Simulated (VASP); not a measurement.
Si3B2C2:

```
CELL_PARAMETERS angstrom
2.32456 1.34208 3.98309
-2.32456 1.34208 3.98309
0.00000 -2.68417 3.98309
ATOMIC_POSITIONS crystal
Si 0.50000 0.00000 0.00000
Si 0.00000 0.50000 0.00000
Si 0.00000 0.00000 0.50000
B 0.00000 0.00000 0.00000
B 0.50000 0.50000 0.50000
C 0.27900 0.27900 0.27900
C 0.72100 0.72100 0.72100
```

The cell was generated, and may not be a known phase.

| Property | Result |
| --- | --- |
| Program | VASP 6.6.1 |
| Task | relaxation of cell and atoms |
| Functional | PBE |
| Potentials or basis | VASP PAW PBE potentials, release 64 (Si, B, C) |
| Cutoff | 600 eV |
| k mesh | 4 × 4 × 4 |
| Occupations | gaussian, width 0.2 eV |
| Spin | no spin polarisation |

At the start: pressure 4.6 GPa; volume 10.65 Å³/atom.

Where does the relaxation end?

Over 16 steps the energy falls by 930.1 meV/atom and the volume is 9.88 Å³/atom (-7.3 %); space group R-3m (No. 166, to 0.1 Å) before and after.

Step by step:
```csv
step,energy change (eV),largest force (eV/Å),pressure (GPa),volume (Å³)
1,0.0000,0.4312,4.59,74.56
2,-1.5359,1.3166,-2.62,77.26
3,-2.0008,2.2831,-4.51,78.35
4,-3.0818,4.3254,-6.30,78.58
5,-4.0990,2.9303,-2.60,76.04
6,-4.0783,1.5777,0.81,75.30
7,-4.1071,2.4910,-1.44,75.75
8,-5.3263,2.2382,-1.77,74.66
9,-6.1953,2.0921,-2.29,73.15
10,-6.2549,1.9727,-5.96,71.60
11,-6.3357,2.0007,-4.62,72.31
12,-6.4841,0.4731,-3.24,70.85
13,-6.5016,0.2342,-2.18,70.15
14,-6.5092,0.0908,-0.20,69.34
15,-6.5095,0.0599,0.23,69.17
16,-6.5105,0.0116,0.01,69.15
```

Final structure:
```yaml
crystal:
  lattice:
    - [2.66067, 1.53614, 2.81976]
    - [-2.66067, 1.53614, 2.81976]
    - [0.00000, -3.07227, 2.81976]
  atoms:
    - { symbol: Si, position: [0.50000, 0.00000, 0.00000] }
    - { symbol: Si, position: [0.00000, 0.50000, 0.00000] }
    - { symbol: Si, position: [0.00000, 0.00000, 0.50000] }
    - { symbol: B, position: [0.00000, 0.00000, 0.00000] }
    - { symbol: B, position: [0.50000, 0.50000, 0.50000] }
    - { symbol: C, position: [0.32164, 0.32164, 0.32164] }
    - { symbol: C, position: [0.67836, 0.67836, 0.67836] }
```

Caveat: the k points lie up to 0.39 Å⁻¹ apart in the final cell, too coarse for converged energies and pressures of a metal.

Timing: the PBE cell relaxation behind this (7 atoms in its input) took 5.2 min of wall time on one MPI rank of Intel Xeon 8481C. The command was `mpirun -np 1 vasp_std > vasp.out`. The host was shared with other jobs, which can slow a run.
